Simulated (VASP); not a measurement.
Set up this calculation in VASP 6.6.1, as the native input.

| Property | Result |
| --- | --- |
| Task | single point |
| Functional | PBE |
| Potentials or basis | VASP PAW PBE potentials, release 64 (Ru_pv) |
| Cutoff | 520 eV |
| k mesh | 18 × 18 × 10 |
| Occupations | gaussian, width 0.15 eV |
| Spin | no spin polarisation |
| Dipole correction | no |
| Further INCAR settings | ALGO = Fast; EDIFF = 1e-07; NBANDS = 21 |

The structure of Ru lies in POSCAR:

```
Ru
1.0
    2.9102000000      0.0000000000      0.0000000000
   -1.4551000000      2.5203071301      0.0000000000
    0.0000000000      0.0000000000      4.2966597850
Ru
2
Direct
    0.3333333333      0.6666666667      0.2500000000
    0.6666666667      0.3333333333      0.7500000000
```

One way to write it, as run:

INCAR

```
SYSTEM = Ru
PREC     = Accurate       ! precision mode
ENCUT    = 520            ! plane-wave cutoff, eV
EDIFF    = 1E-7           ! SCF threshold, eV
ISMEAR   = 0              ! smearing method
SIGMA    = 0.15           ! smearing width, eV
LREAL    = .FALSE.        ! projectors in reciprocal space
LASPH    = .TRUE.         ! aspherical terms in the spheres
NELM     = 60             ! most SCF steps
ALGO     = Fast           ! electronic algorithm
ISIF     = 2              ! what is computed and relaxed
LWAVE    = .FALSE.        ! write WAVECAR
LCHARG   = .FALSE.        ! write CHGCAR
GGA      = PE             ! functional
NBANDS   = 21             ! bands
```

KPOINTS

```
regular mesh
0
G
  18 18 10
  0 0 0
```

Potentials or basis: VASP PAW PBE potentials, release 64 (Ru_pv).

The run is started by

```sh
$ cat potpaw_PBE.64/Ru_pv/POTCAR > POTCAR
$ mpirun -np 1 vasp_std > vasp.out
```

It gave:

```
Pressure               : -28.6 GPa
Band gap on the k mesh : zero (bands 14 and 15 overlap by 2.44 eV)
```

Caveat: the stress differs along the axes, from -34 to -18 GPa.

Wall time 46 s on 1 thread of Intel(R) Xeon(R) 6975P-C (Granite Rapids) (shared host), peak memory 0.23 GiB.
